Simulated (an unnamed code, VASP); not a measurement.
Two plane-wave programs on Ni2C

```
Ni C
1.0
     4.47136    0.00000    0.00000
     0.00000    4.47136    0.00000
     0.00000    0.00000    2.91145
Ni C
4 2
Direct
  0.30417 0.30417 0.00000
  0.19583 0.80417 0.50000
  0.69583 0.69583 0.00000
  0.80417 0.19583 0.50000
  0.00000 0.00000 0.00000
  0.50000 0.50000 0.50000
```

Alike in both runs: functional PBE; k mesh 8 × 8 × 14; occupations gaussian, width 0.1 eV; no spin polarisation.

The unnamed code relaxed the structure, and its values are those at the end. VASP's run is a single point on that final structure, the one shown.

```csv
,VASP,unnamed code
version,VASP 6.6.1,unnamed code
potentials or method,"VASP PAW PBE potentials, release 64 (Ni, C)","scalar-relativistic, plane waves, PAW"
plane-wave cutoff (eV),520,420
valence electrons in the cell,48,80
```

|  | VASP | unnamed code | unnamed code less VASP |
| --- | --- | --- | --- |
| gap on the k mesh at the Fermi level (eV) | none | none | - |
| pressure (GPa) | 0.4 | 0.0 | -0.44 |
| rms of the force components (eV/Å) | 0.006 | 0.000 | -0.0056 |

A gap of «none» marks a metal or a gap that the smearing closes. VASP's potentials hold 48 valence electrons a cell and the unnamed code's 80, so a difference there can come from the potentials and not from the codes.

Run times:

|  | unnamed code | VASP |
| --- | --- | --- |
| wall time | 170 s | not given |
| run on | 1 thread | 1 core |
| processor | Arm Neoverse V1 | virtual AMD Turin |
| launch command | `dft run input.yaml --threads 1 --pin off --max-ram 2560MiB --backend cpu --events-out ev --progress --plain --runs-dir out` | `mpirun -np 1 vasp_std > vasp.out` |

Each run was timed once on a host shared with other jobs, which can slow it. The unnamed code's time covers its whole relaxation, of 8 steps. The unnamed code was a development build. These times show the scale of the cost.
